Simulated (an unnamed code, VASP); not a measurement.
One calculation of SrWN2, two programs

Contents of INCAR:

```
PREC = Accurate
ENCUT = 520
EDIFF = 1E-7
ISMEAR = 0
SIGMA = 0.1
LREAL = False
LASPH = True
NELM = 150
ALGO = Normal
ISIF = 2
LWAVE = False
LCHARG = False
ISPIN = 2
MAGMOM = 0 0 0 0
LORBIT = 11
LMAXMIX = 4
GGA = PE
NBANDS = 29
```

File KPOINTS:

```
regular mesh
0
Gamma
  6 6 6
```

POSCAR

```
SrWN2
1.0
    1.4696493000      0.8485024200      7.4732507500
   -1.4696493000      0.8485024200      7.4732507500
    0.0000000000     -1.6970048400      7.4732507500
Sr W N
1 1 2
Direct
    0.0000000000      0.0000000000      0.0000000000
    0.5000000000      0.5000000000      0.5000000000
    0.8873343500      0.8873343500      0.8873343500
    0.1126656500      0.1126656500      0.1126656500
```

Input for the unnamed code:

```yaml
crystal:
  lattice:
    - [1.4696493, 0.84850242, 7.47325075]
    - [-1.4696493, 0.84850242, 7.47325075]
    - [0.0, -1.69700484, 7.47325075]
  atoms:
    - { symbol: Sr, position: [0.0, 0.0, 0.0] }
    - { symbol: W, position: [0.5, 0.5, 0.5] }
    - { symbol: "N", position: [0.88733435, 0.88733435, 0.88733435] }
    - { symbol: "N", position: [0.11266565, 0.11266565, 0.11266565] }
basis:
  ecutwfc: 420
kpoints:
  mp_grid: { grid: [6, 6, 6] }
hamiltonian:
  xc: pbe
scf:
  occupations: { method: gaussian, width: 0.1 }
  lower_state_search: "off"
output:
  forces: true
  stress: true
  eigenvalues: true
  populations: true
magnetization:
  spin_polarized: true
```

Alike in both runs: task single point; functional PBE; k mesh 6 × 6 × 6; occupations gaussian, width 0.1 eV; collinear spin.

|  | VASP | unnamed code |
| --- | --- | --- |
| version | VASP 6.6.1 | unnamed code |
| potentials or method | VASP PAW PBE potentials, release 64 (Sr_sv, W_sv, N) | scalar-relativistic, plane waves, PAW |
| plane-wave cutoff (eV) | 520 | 420 |
| valence electrons in the cell | 34 | 34 |

|  | VASP | unnamed code | unnamed code less VASP |
| --- | --- | --- | --- |
| gap on the k mesh at the Fermi level (eV) | none | none | - |
| pressure (GPa) | 13.5 | 12.4 | -1.04 |
| traceless stress, the component that is largest in VASP (GPa) | -27.08 | -27.15 | -0.063 |
| rms of the force components (eV/Å) | 0.091 | 0.111 | +0.0201 |

Atom by atom the forces differ by 0.020 eV/Å (rms over components). A gap of «none» marks a metal or a gap that the smearing closes. With one functional, cell and mesh, what is left measures potentials, basis and numerics. The unnamed code's warnings: no starting moments.

The k mesh is coarse, so the values compare programs but aren't converged. Spin-orbit coupling is off throughout.

Run times:

|  | unnamed code | VASP |
| --- | --- | --- |
| wall time | 6.2 s | not given |
| run on | 1 thread | 1 core |
| processor | Intel Xeon at 2.7 GHz | Intel Xeon Platinum 8559C (Emerald Rapids) |
| launch command | `dft run input.yaml --threads 1 --pin off --max-ram 2560MiB --backend cpu --events-out ev --progress --plain --runs-dir out` | `mpirun -np 1 vasp_std > vasp.out` |

Each time is that of a single run on a host shared with other jobs, which can slow it. A time includes anything else that the run computed. The unnamed code was a development build. These times show the scale of the cost.
